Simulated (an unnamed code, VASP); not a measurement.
One calculation of CuO, two programs

The input INCAR:

```
SYSTEM = CuO
AGGAC    = 1.0          
AGGAX    = 1.0          
ALDAC    = 0.0          
ALDAX    = 1.0          
ALGO     = Normal         ! electronic algorithm
EDIFF    = 1E-7           ! SCF threshold, eV
EDIFFG   = -0.01          ! ionic threshold
ENCUT    = 600            ! plane-wave cutoff, eV
GGA      = B5             ! functional
IBRION   = 2              ! ionic algorithm
ISIF     = 3              ! what is computed and relaxed
ISMEAR   = -1             ! smearing method
LASPH    = .True.         ! aspherical terms in the spheres
LCHARG   = .False.        ! write CHGCAR
LREAL    = .False.        ! projectors in reciprocal space
LWAVE    = .False.        ! write WAVECAR
NELM     = 100            ! most SCF steps
NSW      = 60             ! ionic steps
PREC     = Accurate       ! precision mode
SIGMA    = 0.05           ! smearing width, eV
```

KPOINTS

```
k-points
0
Gamma
  10 10 5
  0 0 0
```

POSCAR

```
CuO
1.0
    2.3446497600     -1.7133998200      0.0000000000
    2.3446497600      1.7133998200      0.0000000000
   -0.8605499100      0.0000000000      5.0594394800
Cu O
2 2
Direct
    0.0032000000      0.4968000000      0.0000000000
    0.4968000000      0.0032000000      0.5000000000
    0.5714000000      0.4056000000      0.2537000000
    0.4056000000      0.5714000000      0.7537000000
```

Contents of input.yaml:

```yaml
crystal:
  lattice:
    - [2.34464976, -1.71339982, 0.0]
    - [2.34464976, 1.71339982, 0.0]
    - [-0.86054991, 0.0, 5.05943948]
  atoms:
    - { symbol: Cu, position: [0.0032, 0.4968, 0.0] }
    - { symbol: Cu, position: [0.4968, 0.0032, 0.5] }
    - { symbol: O, position: [0.5714, 0.4056, 0.2537] }
    - { symbol: O, position: [0.4056, 0.5714, 0.7537] }
hamiltonian:
  xc: blyp
  pseudopotentials: { kind: paw }
kpoints:
  mp_grid: { grid: [10, 10, 5] }
scf:
  occupations: { method: fermi_dirac, width: 0.05 }
output:
  forces: true
  stress: true
  eigenvalues: true
relax:
  f_tol: 0.01
  max_steps: 40
  cell: { stress_tol: 0.05 }
```

Alike in both runs: task relaxation of cell and atoms; functional BLYP; k mesh 10 × 10 × 5; occupations fermi-dirac, width 0.05 eV; no spin polarisation.

```csv
,VASP,unnamed code
version,VASP 6.6.1,unnamed code
potentials or method,"VASP PAW PBE potentials, release 64 (Cu, O)",unnamed-code PAW
plane-wave cutoff (eV),600,420
valence electrons in the cell,34,50
```

VASP gave:

```
gap on the k mesh at the Fermi level, each at its own relaxed structure (eV)  : none
relaxed volume (Å³/atom)                                                      : 11.63
relaxed length of the cell vector where the two differ most in proportion (Å) : 5.215
```

**Question.** What did the unnamed code give for the same quantities?

**Answer.** gap on the k mesh at the Fermi level, each at its own relaxed structure (eV): none; relaxed volume (Å³/atom): 11.65; relaxed length of the cell vector where the two differ most in proportion (Å): 5.196.

VASP's potentials were made for PBE, not for BLYP. A gap of «none» marks a metal or a gap that the smearing closes. VASP's potentials hold 34 valence electrons a cell and the unnamed code's 50, so a difference there can come from the potentials and not from the codes.

Noted on the unnamed code's run: the plane-wave basis is chosen anew once the cell has moved, so the energies of steps on either side of that aren't comparable.

Time and hardware:

- unnamed code: 152 s of wall time on 2 threads of an Arm Neoverse V2, started by `dft run input.yaml --threads 2 --pin off --max-ram 5632MiB --backend cpu --events-out ev --progress --plain --runs-dir out`.

Each run was timed once on a host shared with other jobs, which can slow it. The unnamed code's time covers its whole relaxation, of 20 steps. The unnamed code was a development build. These times show the scale of the cost.
